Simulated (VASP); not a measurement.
Wanted: the native input for a VASP 6.6.1 run.

| Quantity | Value |
| --- | --- |
| Task | single point |
| Functional | PBE |
| Dispersion | D3(BJ) |
| Potentials or basis | VASP PAW PBE potentials, release 64 (K_sv, Ta_pv, O) |
| Cutoff | 600 eV |
| k mesh | 4 × 4 × 4 |
| Occupations | gaussian, width 0.05 eV |
| Spin | no spin polarisation |
| Dipole correction | no |
| Further INCAR settings | ALGO = Normal; EDIFF = 1e-06; NBANDS = 27 |

The structure of KTaO3 lies in POSCAR:

```
KTaO3
1.0
    4.0800000000      0.0000000000      0.0000000000
    0.0000000000      4.0800000000      0.0000000000
    0.0000000000      0.0000000000      4.0800000000
K Ta O
1 1 3
Direct
    0.0000000000      0.0000000000      0.0000000000
    0.5000000000      0.5000000000      0.5000000000
    0.5000000000      0.5000000000      0.0000000000
    0.5000000000      0.0000000000      0.5000000000
    0.0000000000      0.5000000000      0.5000000000
```

The input as run:

INCAR

```
PREC = Accurate
ENCUT = 600
EDIFF = 1E-6
ISMEAR = 0
SIGMA = 0.05
LREAL = False
LASPH = True
NELM = 120
ALGO = Normal
ISIF = 2
LWAVE = False
LCHARG = False
GGA = PE
IVDW = 12
NBANDS = 27
GGA_COMPAT = False
```

KPOINTS

```
Automatic mesh
0
Gamma
  4 4 4
```

Potentials or basis: VASP PAW PBE potentials, release 64 (K_sv, Ta_pv, O).

Command:

```bash
$ cat potpaw_PBE.64/K_sv/POTCAR potpaw_PBE.64/Ta_pv/POTCAR potpaw_PBE.64/O/POTCAR > POTCAR
$ mpirun -np 1 vasp_std > vasp.out
```

It gave:

| Property | Result |
| --- | --- |
| Pressure | -9.4 GPa |
| Band gap on the k mesh | 2.00 eV (least direct gap 2.64 eV) |
| Dispersion energy per atom | -0.220 eV |

Caveat: the cell stands under tension; spin-orbit coupling is left out, which moves the levels of the heavy elements.

Run time: 28 s on 1 thread of Intel(R) Xeon(R) Processor (Emerald Rapids), with other jobs on the host, peak memory 0.22 GiB.
